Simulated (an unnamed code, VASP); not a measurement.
Two plane-wave programs on YAl5N6

Contents of INCAR:

```
SYSTEM = YAl5N6
PREC     = Accurate       ! precision mode
ENCUT    = 600            ! plane-wave cutoff, eV
EDIFF    = 1E-7           ! SCF threshold, eV
ISMEAR   = 0              ! smearing method
SIGMA    = 0.1            ! smearing width, eV
LREAL    = .False.        ! projectors in reciprocal space
LASPH    = .True.         ! aspherical terms in the spheres
NELM     = 80             ! most SCF steps
ALGO     = Normal         ! electronic algorithm
ISIF     = 3              ! what is computed and relaxed
LWAVE    = .False.        ! write WAVECAR
LCHARG   = .False.        ! write CHGCAR
GGA      = PE             ! functional
IBRION   = 2              ! ionic algorithm
NSW      = 80             ! ionic steps
EDIFFG   = -0.025         ! ionic threshold
```

KPOINTS

```
Automatic mesh
0
Gamma
  4 3 3
  0 0 0
```

Contents of POSCAR:

```
YAl5N6
1.0
    0.0259439369      0.0272133365      5.0286260141
    5.6880084547     -0.0231650372      0.0286726817
   -2.8640657877      4.7856432236      0.0117098880
Y Al N
1 5 6
Direct
    0.9868210542      0.0120227582      0.0062891572
    0.9839797117      0.6790459724      0.3453047241
    0.9843272647      0.3242221094      0.6590520405
    0.5303776783      0.9958865080      0.3423051130
    0.5037411159      0.6591792582      0.6711650610
    0.4991121475      0.3682067087      1.0000426818
    0.3737777444      0.6717490725      0.3322630842
    0.3722149457      0.3159335128      0.6477195053
    0.4370557451      0.0051349189     -0.0099282126
    0.8760020351      1.0037602161      0.3873402904
    0.8695142922      0.6050444014      0.6243988713
    0.8630762652      0.3598145634      0.9940476839
```

Input for the unnamed code:

```yaml
crystal:
  lattice:
    - [0.0259439369, 0.0272133365, 5.0286260141]
    - [5.6880084547, -0.0231650372, 0.0286726817]
    - [-2.8640657877, 4.7856432236, 0.011709888]
  atoms:
    - { symbol: "Y", position: [0.9868210542, 0.0120227582, 0.0062891572] }
    - { symbol: Al, position: [0.9839797117, 0.6790459724, 0.3453047241] }
    - { symbol: Al, position: [0.9843272647, 0.3242221094, 0.6590520405] }
    - { symbol: Al, position: [0.5303776783, 0.995886508, 0.342305113] }
    - { symbol: Al, position: [0.5037411159, 0.6591792582, 0.671165061] }
    - { symbol: Al, position: [0.4991121475, 0.3682067087, 1.0000426818] }
    - { symbol: "N", position: [0.3737777444, 0.6717490725, 0.3322630842] }
    - { symbol: "N", position: [0.3722149457, 0.3159335128, 0.6477195053] }
    - { symbol: "N", position: [0.4370557451, 0.0051349189, -0.0099282126] }
    - { symbol: "N", position: [0.8760020351, 1.0037602161, 0.3873402904] }
    - { symbol: "N", position: [0.8695142922, 0.6050444014, 0.6243988713] }
    - { symbol: "N", position: [0.8630762652, 0.3598145634, 0.9940476839] }
basis:
  ecutwfc: 420
kpoints:
  mp_grid: { grid: [4, 3, 3] }
hamiltonian:
  xc: pbe
scf:
  occupations: { method: gaussian, width: 0.1 }
  lower_state_search: "off"
output:
  forces: true
  stress: true
  eigenvalues: true
relax:
  adjacent_minimum: "off"
  f_tol: 0.025
  max_steps: 60
  cell: { stress_tol: 0.25 }
```

Change from the starting cell: cell x1, atoms moved at random (sigma 0.05 Å) and cell strained at random (1.5 %), then relaxed without symmetry.

Alike in both runs: task relaxation of cell and atoms; functional PBE; k mesh 4 × 3 × 3; occupations gaussian, width 0.1 eV; no spin polarisation.

|  | VASP | unnamed code |
| --- | --- | --- |
| version | VASP 6.6.1 | unnamed code |
| potentials or method | VASP PAW PBE potentials, release 64 (Y_sv, Al, N) | scalar-relativistic, plane waves, PAW |
| plane-wave cutoff (eV) | 600 | 420 |
| valence electrons in the cell | 56 | 56 |

```tsv
	VASP	unnamed code	unnamed code less VASP
gap on the k mesh at the Fermi level, each at its own relaxed structure (eV)	3.41	3.39	-0.014
relaxed volume (Å³/atom)	11.66	11.69	+0.025
relaxed length of the cell vector where the two differ most in proportion (Å)	5.095	5.100	+0.0047
```

The k mesh is coarse, so the values compare programs but aren't converged.

How long it took:

|  | unnamed code | VASP |
| --- | --- | --- |
| wall time | 49 s | not given |
| run on | 4 threads | 1 core |
| processor | Arm Neoverse N1 | Intel Xeon Platinum 8488C (Sapphire Rapids) |
| launch command | `dft run input.yaml --threads 4 --pin off --max-ram 8192MiB --backend cpu --events-out ev --progress --plain --runs-dir out` | `mpirun -np 1 vasp_std > vasp.out` |

Each run was timed once on a host shared with other jobs, which can slow it. The unnamed code's time covers its whole relaxation, of 8 steps. The unnamed code was a development build.
